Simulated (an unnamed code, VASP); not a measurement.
**ZrSnTe4: VASP beside the unnamed code**

The input INCAR:

```
PREC     = Accurate       # precision mode
ENCUT    = 600            # plane-wave cutoff, eV
EDIFF    = 1E-7           # SCF threshold, eV
ISMEAR   = 0              # smearing method
SIGMA    = 0.1            # smearing width, eV
LREAL    = F              # projectors in reciprocal space
LASPH    = T              # aspherical terms in the spheres
NELM     = 60             # most SCF steps
ALGO     = Normal         # electronic algorithm
ISIF     = 3              # what is computed and relaxed
LWAVE    = F              # write WAVECAR
LCHARG   = F              # write CHGCAR
GGA      = PE             # functional
IBRION   = 2              # ionic algorithm
NSW      = 90             # ionic steps
EDIFFG   = -0.04          # ionic threshold
```

KPOINTS

```
Automatic mesh
0
Gamma
  4 4 4
```

File POSCAR:

```
ZrSnTe4
1.0
    5.2850860600      0.0000000000      0.0000000000
    0.0000000000      5.2850860600      0.0000000000
    0.0000000000      0.0000000000      6.2769008900
Zr Sn Te
1 1 4
Direct
    0.5000000000      0.5000000000      0.0000000000
    0.0000000000      0.0000000000      0.0000000000
    0.5000000000      0.0000000000      0.0000000000
    0.0000000000      0.5000000000      0.0000000000
    0.5000000000      0.5000000000      0.5000000000
    0.0000000000      0.0000000000      0.5000000000
```

Input for the unnamed code:

```yaml
crystal:
  lattice:
    - [5.28508606, 0.0, 0.0]
    - [0.0, 5.28508606, 0.0]
    - [0.0, 0.0, 6.27690089]
  atoms:
    - { symbol: Zr, position: [0.5, 0.5, 0.0] }
    - { symbol: Sn, position: [0.0, 0.0, 0.0] }
    - { symbol: Te, position: [0.5, 0.0, 0.0] }
    - { symbol: Te, position: [0.0, 0.5, 0.0] }
    - { symbol: Te, position: [0.5, 0.5, 0.5] }
    - { symbol: Te, position: [0.0, 0.0, 0.5] }
basis:
  ecutwfc: 420
kpoints:
  mp_grid: { grid: [4, 4, 4] }
hamiltonian:
  xc: pbe
scf:
  occupations: { method: gaussian, width: 0.1 }
  lower_state_search: "off"
output:
  forces: true
  stress: true
  eigenvalues: true
relax:
  adjacent_minimum: "off"
  f_tol: 0.04
  max_steps: 70
  cell: { stress_tol: 0.4 }
```

Alike in both runs: task relaxation of cell and atoms; functional PBE; k mesh 4 × 4 × 4; occupations gaussian, width 0.1 eV; no spin polarisation.

```csv
,VASP,unnamed code
version,VASP 6.6.1,unnamed code
potentials or method,"VASP PAW PBE potentials, release 64 (Zr_sv, Sn_d, Te)","scalar-relativistic, plane waves, PAW"
plane-wave cutoff (eV),600,420
valence electrons in the cell,50,90
```

|  | VASP | unnamed code | unnamed code less VASP |
| --- | --- | --- | --- |
| gap on the k mesh at the Fermi level, each at its own relaxed structure (eV) | none | none | - |
| relaxed volume (Å³/atom) | 34.10 | 33.89 | -0.207 |
| relaxed length of the cell vector where the two differ most in proportion (Å) | 5.999 | 5.982 | -0.0176 |

A gap of «none» marks a metal or a gap that the smearing closes. VASP's potentials hold 50 valence electrons a cell and the unnamed code's 90, so a difference there can come from the potentials and not from the codes.

Neither program's run includes spin-orbit coupling. Noted on VASP's run: the volume moved by over 15 %.

Run times:

- unnamed code: 195 s of wall time on 1 thread of an Intel Xeon at 2.5 GHz (Skylake/Cascade Lake), started by `dft run input.yaml --threads 1 --pin off --max-ram 2560MiB --backend cpu --events-out ev --progress --plain --runs-dir out`.

Each run was timed once on a host shared with other jobs, which can slow it. The unnamed code's time covers its whole relaxation, of 7 steps. The unnamed code was a development build. These times show the scale of the cost.
